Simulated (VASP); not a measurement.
Wanted: the native input for a VASP 6.6.1 run.

| Property | Result |
| --- | --- |
| Task | single point |
| Functional | PBE |
| Potentials or basis | VASP PAW PBE potentials, release 64 (Al, O) |
| Cutoff | 600 eV |
| k mesh | 6 × 6 × 6 |
| Occupations | gaussian, width 0.05 eV |
| Spin | no spin polarisation |
| Dipole correction | no |
| Further INCAR settings | ALGO = Normal; EDIFF = 1e-06; NBANDS = 35 |

The structure of Al2O3 lies in POSCAR:

```
Al2O3
1.0
    2.4043544273      1.4975167465      4.4091866928
   -2.4043544273      1.4975167465      4.4091866928
    0.0000000000     -2.6669472810      4.3050750921
Al O
4 6
Direct
    0.8521479317      0.8521479317      0.8521479317
    0.6478520683      0.6478520683      0.6478520683
    0.1478520683      0.1478520683      0.1478520683
    0.3521479317      0.3521479317      0.3521479317
    0.0561765926      0.4438234074      0.7500000000
    0.7500000000      0.0561765926      0.4438234074
    0.4438234074      0.7500000000      0.0561765926
    0.9438234074      0.5561765926      0.2500000000
    0.2500000000      0.9438234074      0.5561765926
    0.5561765926      0.2500000000      0.9438234074
```

This cell differs from its parent crystal: strain +0.0500 x Voigt [0, 0, 0, 1, 0, 0].

These files were run (other wordings do the same):

INCAR

```
  ALGO = Normal
  EDIFF = 1E-6
  ENCUT = 600
  GGA = PE
  GGA_COMPAT = F
  ISIF = 2
  ISMEAR = 0
  LASPH = T
  LCHARG = F
  LREAL = F
  LWAVE = F
  NBANDS = 35
  NELM = 120
  PREC = Accurate
  SIGMA = 0.05
```

KPOINTS

```
k-points
0
Gamma
  6 6 6
```

Potentials or basis: VASP PAW PBE potentials, release 64 (Al, O).

The run is started by

```sh
$ cat potpaw_PBE.64/Al/POTCAR potpaw_PBE.64/O/POTCAR > POTCAR
$ mpirun -np 1 vasp_std > vasp.out
```

Results of the run:

The pressure is 0.2 GPa, the largest force is 0.297 eV/Å and the band gap on the k mesh is 5.81 eV.

Caveat: the cell differs from its parent crystal (strain +0.0500 x Voigt [0, 0, 0, 1, 0, 0]).

Wall time 7.5 min on 1 thread of Oxide Virtual Turin-like Processor, on a shared host, peak memory 0.32 GiB.
